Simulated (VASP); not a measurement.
# Ag (Pmmm) in VASP: single point with LDA

Aim: the single point of Ag with LDA.

All numbers are computed with VASP 6.6.1; they aren't measurements. Logs are shortened: lines on timing, memory, paths and dates and some standing lists are left out, and cuts for length are marked.

### 1 The cell of the first run

Symmetry: Pmmm, No. 47, orthorhombic system. The conventional cell has a = 2.816 Å, b = 3.354 Å, c = 5.404 Å, α = 90.00°, β = 90.00°, γ = 90.00°. Within 3.7 Å of Ag (site symmetry mmm) lie 4 Ag at 2.82 to 3.35 Å.

### 2 Single point, LDA

INCAR

```
SYSTEM = Ag
PREC = Accurate ; ENCUT = 500
EDIFF = 1E-6 ; ISMEAR = -1
SIGMA = 0.15 ; LREAL = .FALSE.
LASPH = .TRUE. ; NELM = 120
ALGO = Normal ; ISIF = 2
LWAVE = .FALSE. ; LCHARG = .FALSE.
GGA = CA ; NBANDS = 12
GGA_COMPAT = .FALSE.
```

KPOINTS

```
regular mesh
0
G
  8 7 5
  0 0 0
```

POSCAR

```
Ag
1.0
    2.8164430000      0.0000000000      0.0000000000
    0.0000000000      3.3538930000      0.0000000000
    0.0000000000      0.0000000000      5.4041770000
Ag
1
Direct
    0.0000000000      0.0000000000      0.0000000000
```

Potentials or basis: VASP PAW LDA potentials, release 64 (Ag).

Launch:

```
$ cat potpaw_LDA.64/Ag/POTCAR > POTCAR
$ mpirun -np 1 vasp_std > vasp.out
```

OUTCAR:

```text
SYSTEM = Ag
   PREC = Accurate
   ENCUT = 500
   EDIFF = 1E-6
   ISMEAR = -1
   LREAL = .FALSE.
   LASPH = .TRUE.
   NELM = 120
   ISIF = 2
   GGA = CA

 ion  position               nearest neighbor table
   1  0.000  0.000  0.000-

  LATTYP: Found a simple orthorhombic cell.
 ALAT       =     2.8164430000
 B/A-ratio  =     1.1908258040
 C/A-ratio  =     1.9187950901

  Lattice vectors:

 A1 = (   2.8164430000,   0.0000000000,   0.0000000000)
 A2 = (   0.0000000000,   3.3538930000,   0.0000000000)
 A3 = (   0.0000000000,   0.0000000000,   5.4041770000)

Analysis of symmetry for initial positions (statically):
=====================================================================
 Subroutine PRICEL returns:
 Original cell was already a primitive cell.

 Routine SETGRP: Setting up the symmetry group for a
 simple orthorhombic supercell.

 Subroutine GETGRP returns: Found  8 space group operations
 (whereof  8 operations were pure point group operations)
 out of a pool of  8 trial point group operations.

The static configuration has the point symmetry D_2h.

Analysis of symmetry for dynamics (positions and initial velocities):
=====================================================================
 Subroutine PRICEL returns:
 Original cell was already a primitive cell.

 Routine SETGRP: Setting up the symmetry group for a
 simple orthorhombic supercell.

 Subroutine GETGRP returns: Found  8 space group operations
 (whereof  8 operations were pure point group operations)
 out of a pool of  8 trial point group operations.

The dynamic configuration has the point symmetry D_2h.

 Subroutine INISYM returns: Found  8 space group operations
 (whereof  8 operations are pure point group operations),
 and found     1 'primitive' translations

----------------------------------------------------------------------------------------

                                     Primitive cell

  volume of cell :      51.0481

  direct lattice vectors                    reciprocal lattice vectors
     2.816443000  0.000000000  0.000000000     0.355057780  0.000000000  0.000000000
     0.000000000  3.353893000  0.000000000     0.000000000  0.298160973  0.000000000
     0.000000000  0.000000000  5.404177000     0.000000000  0.000000000  0.185042052

  length of vectors
     2.816443000  3.353893000  5.404177000     0.355057780  0.298160973  0.185042052

  position of ions in fractional coordinates (direct lattice)
     0.000000000  0.000000000  0.000000000

  ion indices of the primitive-cell ions
   primitive index   ion index
                 1           1

----------------------------------------------------------------------------------------

 KPOINTS: regular mesh

Automatic generation of k-mesh.
 Grid dimensions read from file:
 generate k-points for:    8    7    5

 Generating k-lattice:

  Cartesian coordinates                     Fractional coordinates (reciprocal lattice)
     0.044382223  0.000000000  0.000000000     0.125000000  0.000000000  0.000000000
     0.000000000  0.042594425  0.000000000     0.000000000  0.142857143  0.000000000
     0.000000000  0.000000000  0.037008410     0.000000000  0.000000000  0.200000000

  Length of vectors
     0.044382223  0.042594425  0.037008410

  Shift w.r.t. Gamma in fractional coordinates (k-lattice)
     0.000000000  0.000000000  0.000000000

 Subroutine IBZKPT returns following result:
 ===========================================

 Found     60 irreducible k-points:

 Following reciprocal coordinates:
            Coordinates               Weight
  0.000000  0.000000  0.000000      1.000000
  0.125000  0.000000  0.000000      2.000000
  0.250000  0.000000  0.000000      2.000000
  0.375000  0.000000  0.000000      2.000000
  0.500000  0.000000  0.000000      1.000000
  0.000000  0.142857  0.000000      2.000000
[... 16 lines left out ...]
  0.250000  0.000000  0.200000      4.000000
  0.375000  0.000000  0.200000      4.000000
 [... further k-points ...]
   k-points           NKPTS =     60   k-points in BZ     NKDIM =     60   number of bands    NBANDS=     12
   number of dos      NEDOS =    301   number of ions     NIONS =      1
   total plane-waves  NPLWV =  23040
   dimension x,y,z NGX =    24 NGY =   24 NGZ =   40
   dimension x,y,z NGXF=    48 NGYF=   48 NGZF=   80
   ions per type =               1
   NGX,Y,Z   is equivalent  to a cutoff of  14.17, 11.90, 12.30 a.u.
   NGXF,Y,Z  is equivalent  to a cutoff of  28.33, 23.79, 24.61 a.u.
 SYSTEM =  Ag
   PREC   = accura    normal or accurate (medium, high low for compatibility)
   ISTART =      0    job   : 0-new  1-cont  2-samecut
   ICHARG =      2    charge: 1-file 2-atom 10-const
   ISPIN  =      1    spin polarized calculation?
   LNONCOLLINEAR =      F non collinear calculations
   LSORBIT =      F    spin-orbit coupling
   LASPH  =      T    aspherical Exc in radial PAW
   ENCUT  =  500.0 eV  36.75 Ry    6.06 a.u.   5.14  6.11  9.85*2*pi/ulx,y,z
   NELM   =    120;   NELMIN=  2; NELMDL= -5     # of ELM steps
   EDIFF  = 0.1E-05   stopping-criterion for ELM
   LREAL  =      F    real-space projection
   EDIFFG = 0.1E-04   stopping-criterion for IOM
   NSW    =      0    number of steps for IOM
   IBRION =     -1    ionic relax: 0-MD 1-quasi-New 2-CG
   NFREE  =      0    steps in history (QN), initial steepest desc. (CG)
   ISIF   =      2    stress and relaxation
   ISYM   =      2    0-nonsym 1-usesym 2-fastsym
   POTIM  = 0.5000    time-step for ionic-motion
   TEBEG  =    0.0;   TEEND  =   0.0 temperature during run
   PSTRESS=    0.0 pullay stress
   NELECT =      11.0000    total number of electrons
   NUPDOWN=      -1.0000    fix difference up-down
   EMIN   =  10.00;   EMAX   =-10.00  energy-range for DOS
   EFERMI =   0.00;   METHOD = LEGACY
   ISMEAR =    -1;   SIGMA  =   0.15  broadening in eV -4-tet -1-fermi 0-gaus
   EFERMI_NEDOS =   21; number of points for ismear=-14 and -15
   IALGO  =     38    algorithm
   IMIX   =      4    mixing-type and parameters
     AMIX     =   0.40;   BMIX     =  1.00
     AMIX_MAG =   1.60;   BMIX_MAG =  1.00
  volume/ion in A,a.u.               =      51.05       344.49
  Fermi-wavevector in a.u.,A,eV,Ry     =   0.981475  1.854718 13.106394  0.963293
  Thomas-Fermi vector in A             =   2.112484
   LORBIT       =      0    0 simple, 1 ext, 2 COOP (PROOUT), +10 PAW based schemes
   GGA     = CA    functional components
   LHFCALC =     F    Hartree Fock is set to
   AEXX    =    0.0000 exact exchange contribution
   IVDW    =     0    specifies the selected vdW correction
   LEPSILON=     F    determine dielectric tensor
   LRPA    =     F    only Hartree local field effects (RPA)
 non-spin polarized calculation
  energy-cutoff  :      500.00
  volume of cell :       51.05
 maximum number of plane-waves:      1312
 NGX is ok and might be reduce to    24

 number of electron      11.0000003 magnetization

 Free energy of the ion-electron system (eV)
  ---------------------------------------------------
  ext. energy  EPLUGINS =         0.00000000
  ---------------------------------------------------
  free energy    TOTEN  =        -2.10887418 eV

  energy without entropy =       -2.07324750  energy(sigma->0) =       -2.09106084

 E-fermi :  -0.7165     XC(G=0):  -6.7961

 val. band max:       -0.7312566337   @ k =   0.3750   0.0000   0.2000
 cond. band min:      -0.6431610824   @ k =   0.0000   0.4286   0.4000
 fundamental gap:      0.0880955513
 Fermi energy:        -0.7164941388

 k-point     1 :       0.0000    0.0000    0.0000
  band No.  band energies     occupation
      1      -5.4083      2.00000
      2      -4.5372      2.00000
      3      -3.6833      2.00000
      4      -3.3569      2.00000
      5      -3.2961      2.00000
      6      -3.2064      2.00000
      7       2.3673      0.00000
      8       4.9282      0.00000
      9       9.5966      0.00000
     10      13.1061      0.00000
     11      15.3888      0.00000
     12      15.6083      0.00000

 k-point     2 :       0.1250    0.0000    0.0000
  band No.  band energies     occupation
      1      -5.0601      2.00000
      2      -4.4628      2.00000
      3      -3.6609      2.00000
      4      -3.5202      2.00000
      5      -3.3725      2.00000
      6      -3.1801      2.00000
      7       2.8113      0.00000
      8       5.1780      0.00000
      9      10.0809      0.00000
     10      12.3559      0.00000
     11      13.2559      0.00000
     12      15.9479      0.00000

 k-point     3 :       0.2500    0.0000    0.0000
  band No.  band energies     occupation
      1      -4.4247      2.00000
      2      -4.1149      2.00000
      3      -3.9879      2.00000
      4      -3.7460      2.00000
      5      -3.6063      2.00000
      6      -2.4804      1.99998
      7       3.9711      0.00000
      8       5.9366      0.00000
      9       8.5020      0.00000
     10      11.3908      0.00000
     11      13.6660      0.00000
     12      14.2908      0.00000

 k-point     4 :       0.3750    0.0000    0.0000
  band No.  band energies     occupation
      1      -4.3864      2.00000
      2      -4.2297      2.00000
      3      -4.0874      2.00000
      4      -3.5510      2.00000
      5      -3.5358      2.00000
      6      -0.8156      1.31874
      7       4.9525      0.00000
      8       5.5533      0.00000
      9       7.2814      0.00000
     10      11.3441      0.00000
     11      11.9635      0.00000
     12      13.1930      0.00000

 k-point     5 :       0.5000    0.0000    0.0000
  band No.  band energies     occupation
      1      -4.5370      2.00000
      2      -4.2210      2.00000
      3      -4.1677      2.00000
      4      -3.5279      2.00000
      5      -3.3395      2.00000
      6       1.2770      0.00000
      7       2.3055      0.00000
      8       6.7205      0.00000
      9       8.8241      0.00000
     10       9.7212      0.00000
     11       9.7530      0.00000
     12      14.5118      0.00000
[... 228 lines left out ...]
      1      -5.4062      2.00000
      2      -4.5352      2.00000
      3      -3.6844      2.00000
      4      -3.2965      2.00000
      5      -3.2517      2.00000
      6      -3.2064      2.00000
      7       1.5025      0.00000
      8       6.2825      0.00000
      9       9.6749      0.00000
     10      13.2199      0.00000
     11      15.0603      0.00000
     12      15.4526      0.00000

 k-point    22 :       0.1250    0.0000    0.2000
  band No.  band energies     occupation
      1      -5.0591      2.00000
      2      -4.4615      2.00000
      3      -3.6619      2.00000
      4      -3.5261      2.00000
      5      -3.3725      2.00000
      6      -3.0734      2.00000
      7       1.9126      0.00000
      8       6.5756      0.00000
      9      10.1641      0.00000
     10      12.4752      0.00000
     11      13.3807      0.00000
     12      15.3272      0.00000

 k-point    23 :       0.2500    0.0000    0.2000
  band No.  band energies     occupation
      1      -4.4242      2.00000
      2      -4.1127      2.00000
      3      -3.9956      2.00000
      4      -3.7459      2.00000
      5      -3.6071      2.00000
      6      -2.3809      1.99997
      7       2.9930      0.00000
      8       7.4174      0.00000
      9       8.6222      0.00000
     10      11.4866      0.00000
     11      13.0477      0.00000
     12      13.7998      0.00000

 k-point    24 :       0.3750    0.0000    0.2000
  band No.  band energies     occupation
      1      -4.3934      2.00000
      2      -4.2294      2.00000
      3      -4.0873      2.00000
      4      -3.5517      2.00000
      5      -3.5236      2.00000
      6      -0.7313      1.04917
      7       4.5015      0.00000
      8       5.1194      0.00000
      9       8.5488      0.00000
     10      10.2723      0.00000
     11      13.3006      0.00000
     12      13.6647      0.00000

 [... further k-points ...]

------------------------ aborting loop because EDIFF is reached ----------------------------------------

  FORCE on cell =-STRESS in cart. coord.  units (eV):
  Direction    XX          YY          ZZ          XY          YZ          ZX
  --------------------------------------------------------------------------------------
  -------------------------------------------------------------------------------------
  Total       -2.1032103     -2.4370733     -0.1225743      0.0000000      0.0000000      0.0000000
  in kB      -66.0105792    -76.4890790     -3.8470719      0.0000000      0.0000000      0.0000000
  external PRESSURE =     -48.7822434 kB  Pullay stress =       0.0000000 kB

 VOLUME and BASIS-vectors are now :
 -----------------------------------------------------------------------------
  energy-cutoff  :      500.00
  volume of cell :       51.05
      direct lattice vectors                 reciprocal lattice vectors
     2.816443000  0.000000000  0.000000000     0.355057780  0.000000000  0.000000000
     0.000000000  3.353893000  0.000000000     0.000000000  0.298160973  0.000000000
     0.000000000  0.000000000  5.404177000     0.000000000  0.000000000  0.185042052

 POSITION                                       TOTAL-FORCE (eV/Angst)
 -----------------------------------------------------------------------------------
      0.00000      0.00000      0.00000         0.000000      0.000000      0.000000
 -----------------------------------------------------------------------------------
    total drift:                                0.000000     -0.000000     -0.000000

  FREE ENERGIE OF THE ION-ELECTRON SYSTEM (eV)
  ---------------------------------------------------
  free  energy   TOTEN  =        -2.1088741800 eV

  energy  without entropy=       -2.0732474982  energy(sigma->0) =       -2.09106084
```

It took 12 s on 1 thread of Intel Xeon 8481C, shared host; peak memory 0.16 GiB.

Results:

| Quantity | Value |
| --- | --- |
| Free energy | -2.1089 eV |
| Pressure | -4.9 GPa |
| Band gap on the k mesh | zero (an odd number of electrons rules out a gap without spin polarisation) |

Caveat: the stress differs along the axes, from -8 to -0 GPa.

The gap in the log of VASP goes by the Fermi energy; the results here count the filled bands.